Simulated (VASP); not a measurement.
MoOs, 2 atoms in the cell. The typed cell holds 2 atoms: a = 2.782 Å, b = 2.782 Å, c = 4.507 Å, α = 90.00°, β = 90.00°, γ = 120.00°. 

```yaml
Program: VASP 6.6.1
Task: single point
Functional: LDA
Potentials_or_basis: VASP PAW LDA potentials, release 64 (Mo_sv, Os)
Cutoff: 520 eV
k_mesh: 9 × 9 × 5
Occupations: methfessel-paxton, width 0.05 eV
Spin: no spin polarisation
Dipole_correction: no
Further_INCAR_settings: ALGO = Normal; EDIFF = 1e-06; NBANDS = 18
```

Potentials or basis: VASP PAW LDA potentials, release 64 (Mo_sv, Os).

The run is started by

```console
$ cat potpaw_LDA.64/Mo_sv/POTCAR potpaw_LDA.64/Os/POTCAR > POTCAR
$ mpirun -np 1 vasp_std > vasp.out
```

Hardware: 1 thread of Intel(R) Xeon(R) Platinum 8488C (Sapphire Rapids), on a shared host.

Task: How long does it take, and how much memory?

Result: It took 92 s on 1 thread of Intel(R) Xeon(R) Platinum 8488C (Sapphire Rapids), with other jobs on the host, peak memory 0.23 GiB. Counts: scf iterations 15, k points 203.
